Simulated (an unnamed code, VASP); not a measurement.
Zn in VASP and in the unnamed code

```
Zn
1.0
     1.48317    0.85631    1.91526
    -1.48317    0.85631    1.91526
     0.00000   -1.71262    1.91526
Zn
1
Direct
  0.00000 0.00000 0.00000
```

Alike in both runs: task relaxation of cell and atoms; functional PBEsol; k mesh 24 × 24 × 24; occupations gaussian, width 0.1 eV; no spin polarisation.

|  | VASP | unnamed code |
| --- | --- | --- |
| version | VASP 6.6.1 | unnamed code |
| potentials or method | VASP PAW PBE potentials, release 64 (Zn), cutoff 600 eV | scalar-relativistic, plane waves, PAW |
| valence electrons in the cell | 12 | 12 |

The unnamed code gave:

- gap on the k mesh at the Fermi level, each at its own relaxed structure (eV): none
- relaxed volume (Å³/atom): 14.14
- relaxed cell length with the largest relative difference (Å): 2.699

**Question.** Which values does VASP return?

**Answer.** gap on the k mesh at the Fermi level, each at its own relaxed structure (eV): none; relaxed volume (Å³/atom): 14.21; relaxed cell length with the largest relative difference (Å): 2.712.

VASP's potentials were made for PBE, not for PBEsol. A gap of «none» marks a metal or a gap that the smearing closes.
